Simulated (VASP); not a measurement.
Here is a VASP 6.6.1 calculation.

INCAR

```
SYSTEM = KTaO3
  PREC = Accurate
  ENCUT = 1340
  EDIFF = 1E-6
  ISMEAR = -1
  SIGMA = 0.05
  LREAL = .False.
  LASPH = .True.
  NELM = 200
  ALGO = Normal
  ISIF = 2
  LWAVE = .False.
  LCHARG = .True.
  LMAXMIX = 4
  LDAU = .True.
  LDAUTYPE = 2
  LDAUL = 2 -1 -1
  LDAUU = 2 0 0
  LDAUJ = 0 0 0
  LDAUPRINT = 1
  GGA = PS
  LELF = .True.
  LVHAR = .True.
  NBANDS = 28
  GGA_COMPAT = .False.
```

KPOINTS

```
regular mesh
0
Gamma
  7 7 7
  0 0 0
```

The input POSCAR:

```
KTaO3
1.0
    3.9883000000      0.0000000000      0.0000000000
    0.0000000000      3.9883000000      0.0000000000
    0.0000000000      0.0000000000      3.9883000000
Ta K O
1 1 3
Direct
    0.0000000000      0.0000000000      0.0000000000
    0.5000000000      0.5000000000      0.5000000000
    0.0000000000      0.0000000000      0.5000000000
    0.0000000000      0.5000000000      0.0000000000
    0.5000000000      0.0000000000      0.0000000000
```

Potentials or basis: VASP PAW PBE potentials, release 64 (Ta_sv_GW, K_sv, O_h).

Command:

```sh
$ cat potpaw_PBE.64/Ta_sv_GW/POTCAR potpaw_PBE.64/K_sv/POTCAR potpaw_PBE.64/O_h/POTCAR > POTCAR
$ mpirun -np 1 vasp_std > vasp.out
```

Q: Estimate the band gap on the k mesh.

A: 2.45 eV (least direct gap 3.03 eV).

Q: Predict the pressure.

A: 1.7 GPa.

Eigenvalues of the final occupation matrices:
```
    site  spin  trace               eigenvalues
site 1 d     1   0.98  0.14 0.14 0.14 0.27 0.27
site 1 d     2   0.98  0.14 0.14 0.14 0.27 0.27
```

Caveat: the PAW data sets were made with another functional, which shifts forces and pressure a little; spin-orbit coupling is left out, which moves the levels of the heavy elements; an odd mesh through Γ misses points on the zone boundary, where band edges can lie.

Run time: the PBEsol+U single point behind this (5 atoms in its input) took 4.4 min of wall time on one MPI rank of Intel Xeon Platinum 8259CL (Skylake/Cascade Lake). The host was shared with other jobs, which can slow a run.
